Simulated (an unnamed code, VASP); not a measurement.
## One calculation of AlN, two programs

The input INCAR:

```
SYSTEM = AlN
PREC = Accurate
ENCUT = 520
EDIFF = 1E-6
ISMEAR = 0
SIGMA = 0.03
LREAL = .False.
LASPH = .True.
NELM = 120
ALGO = Normal
ISIF = 2
LWAVE = .False.
LCHARG = .True.
LDIPOL = .True.
IDIPOL = 3
DIPOL = 0.5 0.5 0.500
GGA = PE
LELF = .True.
LVHAR = .True.
LVACPOTAV = .True.
NBANDS = 36
GGA_COMPAT = .False.
NELMDL = -8
```

KPOINTS

```
regular mesh
0
Gamma
  8 6 1
  0 0 0
```

File POSCAR:

```
AlN
1.0
    3.1130547311      0.0000000000      0.0000000000
    0.0000000000      4.4025242234      0.0000000000
    0.0000000000      0.0000000000     29.7571509603
Al N
6 6
Direct
    0.0000000000      0.0379690597      0.3760829531
    0.5000000000      0.4950558552      0.4198350865
    0.0000000000     -0.0052330270      0.4743940146
    0.5000000000      0.4947669805      0.5256059868
    0.0000000000     -0.0049441325      0.5801649117
    0.5000000000      0.5379691515      0.6239170523
    0.5000000000      0.2358310338      0.3696590448
    0.0000000000      0.7410754594      0.4212254523
    0.5000000000      0.2453014631      0.4736828504
    0.0000000000      0.7453014770      0.5263171468
    0.5000000000      0.2410755092      0.5787745501
    0.0000000000      0.7358311701      0.6303409552
```

Input for the unnamed code:

```yaml
crystal:
  lattice:
    - [3.1130547311, 0.0, 0.0]
    - [0.0, 4.4025242234, 0.0]
    - [0.0, 0.0, 29.7571509603]
  atoms:
    - { symbol: Al, position: [0.0, 0.0379690597, 0.3760829531] }
    - { symbol: "N", position: [0.5, 0.2358310338, 0.3696590448] }
    - { symbol: Al, position: [0.5, 0.4950558552, 0.4198350865] }
    - { symbol: "N", position: [0.0, 0.7410754594, 0.4212254523] }
    - { symbol: Al, position: [0.0, -0.005233027, 0.4743940146] }
    - { symbol: "N", position: [0.5, 0.2453014631, 0.4736828504] }
    - { symbol: Al, position: [0.5, 0.4947669805, 0.5256059868] }
    - { symbol: "N", position: [0.0, 0.745301477, 0.5263171468] }
    - { symbol: Al, position: [0.0, -0.0049441325, 0.5801649117] }
    - { symbol: "N", position: [0.5, 0.2410755092, 0.5787745501] }
    - { symbol: Al, position: [0.5, 0.5379691515, 0.6239170523] }
    - { symbol: "N", position: [0.0, 0.7358311701, 0.6303409552] }
basis:
  ecutwfc: 420
kpoints:
  mp_grid: { grid: [8, 6, 1] }
hamiltonian:
  xc: pbe
  pseudopotentials: { kind: paw, paw: { folder: soft_1 } }
scf:
  occupations: { method: gaussian, width: 0.03 }
  n_extra_bands: 10
  max_iter: 160
output:
  forces: true
  eigenvalues: true
  write_density: true
  write_potential: true
  elf: true
  volumetric_format: npy
efield:
  axis: 3
  dipole_correction: true
```

Alike in both runs: task single point; functional PBE; k mesh 8 × 6 × 1; occupations gaussian, width 0.03 eV; no spin polarisation.

|  | VASP | unnamed code |
| --- | --- | --- |
| version | VASP 6.6.1 | unnamed code |
| potentials or method | VASP PAW PBE potentials, release 64 (Al, N) | scalar-relativistic, plane waves, PAW |
| plane-wave cutoff (eV) | 520 | 420 |
| valence electrons in the cell | 48 | 48 |

|  | VASP | unnamed code | unnamed code less VASP |
| --- | --- | --- | --- |
| gap on the k mesh at the Fermi level (eV) | 2.57 | 2.58 | +0.003 |
| least direct gap on the mesh (eV) | 2.85 | 2.86 | +0.003 |

The functional is the same, so the differences come from potentials, cutoffs and numerics. The unnamed code's warnings: xc potential rough in thin density.

How long it took:

- unnamed code: 9.4 s of wall time on 4 threads of an Arm Neoverse V2, started by `dft run input.yaml --threads 4 --pin off --max-ram 10240MiB --backend cpu --events-out ev --progress --plain --runs-dir out`.

Each run was timed once on a host shared with other jobs, which can slow it. A time includes anything else that the run computed. The unnamed code was a development build.
